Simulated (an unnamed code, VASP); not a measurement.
**Two plane-wave programs on In3Sb2As**

The input POSCAR:

```
In3Sb2As
1.0
   -2.2441462977      2.2441462977      9.5073771253
    2.2441462977     -2.2441462977      9.5073771253
    2.2441462977      2.2441462977     -9.5073771253
As In Sb
1 3 2
Direct
    0.0000000000      0.0000000000      0.0000000000
    0.5758980998      0.0758980998      0.5000000000
    0.2500000000      0.7500000000      0.5000000000
    0.9241019002      0.4241019002      0.5000000000
    0.6629643386      0.6629643386      0.0000000000
    0.3370356614      0.3370356614      0.0000000000
```

INCAR.step1

```
SYSTEM = In3Sb2As
ALGO = Normal
EDIFF = 1E-4
ENCUT = 520
GGA = PE
ISMEAR = -1
LASPH = .True.
LCHARG = .False.
LREAL = .False.
LWAVE = .True.
NBANDS = 36
NELM = 60
PREC = Accurate
SIGMA = 0.02
```

File INCAR.step2:

```
SYSTEM = In3Sb2As
ALGO = Normal
EDIFF = 1E-6
ENCUT = 520
ISIF = 2
ISMEAR = -1
ISTART = 1
LASPH = .True.
LCHARG = .False.
LMIXTAU = .True.
LREAL = .False.
LWAVE = .False.
METAGGA = R2SCAN
NBANDS = 36
NELM = 60
PREC = Accurate
SIGMA = 0.02
```

KPOINTS

```
k-points
0
Gamma
  6 6 6
  0 0 0
```

Input for the unnamed code:

```yaml
crystal:
  lattice:
    - [-2.2441462977, 2.2441462977, 9.5073771253]
    - [2.2441462977, -2.2441462977, 9.5073771253]
    - [2.2441462977, 2.2441462977, -9.5073771253]
  atoms:
    - { symbol: As, position: [0.0, 0.0, 0.0] }
    - { symbol: In, position: [0.5758980998, 0.0758980998, 0.5] }
    - { symbol: Sb, position: [0.6629643386, 0.6629643386, 0.0] }
    - { symbol: In, position: [0.25, 0.75, 0.5] }
    - { symbol: Sb, position: [0.3370356614, 0.3370356614, 0.0] }
    - { symbol: In, position: [0.9241019002, 0.4241019002, 0.5] }
kpoints:
  mp_grid: { grid: [6, 6, 6] }
hamiltonian:
  xc: r2scan
scf:
  occupations: { method: fermi_dirac, width: 0.02 }
  n_extra_bands: 5
output:
  forces: true
  stress: true
  eigenvalues: true
```

Alike in both runs: task single point; functional r2SCAN; k mesh 6 × 6 × 6; occupations fermi-dirac, width 0.02 eV; no spin polarisation.

|  | VASP | unnamed code |
| --- | --- | --- |
| version | VASP 6.6.1 | unnamed code |
| potentials or method | VASP PAW PBE potentials, release 64 (As, In_d, Sb) | plane waves, PAW |
| plane-wave cutoff (eV) | 520 | 500 |
| valence electrons in the cell | 54 | 84 |

|  | VASP | unnamed code | unnamed code less VASP |
| --- | --- | --- | --- |
| pressure (GPa) | 1.6 | 1.5 | -0.01 |
| rms of the force components (eV/Å) | 0.006 | 0.006 | +0.0002 |

VASP's potentials were made for PBE, not for r2SCAN. VASP's potentials hold 54 valence electrons a cell and the unnamed code's 84, so a difference there can come from the potentials and not from the codes.

Spin-orbit coupling is off throughout.

Run times:

- unnamed code: 25 s of wall time on 2 threads of an Arm Neoverse V2, started by `dft run input.yaml --threads 2 --pin off --max-ram 3686MiB --backend cpu --events-out ev --progress --plain --runs-dir out`.

Each run was timed once on a host shared with other jobs, which can slow it. A run may also have computed things that aren't shown. The unnamed code was a development build. These times show the scale of the cost.
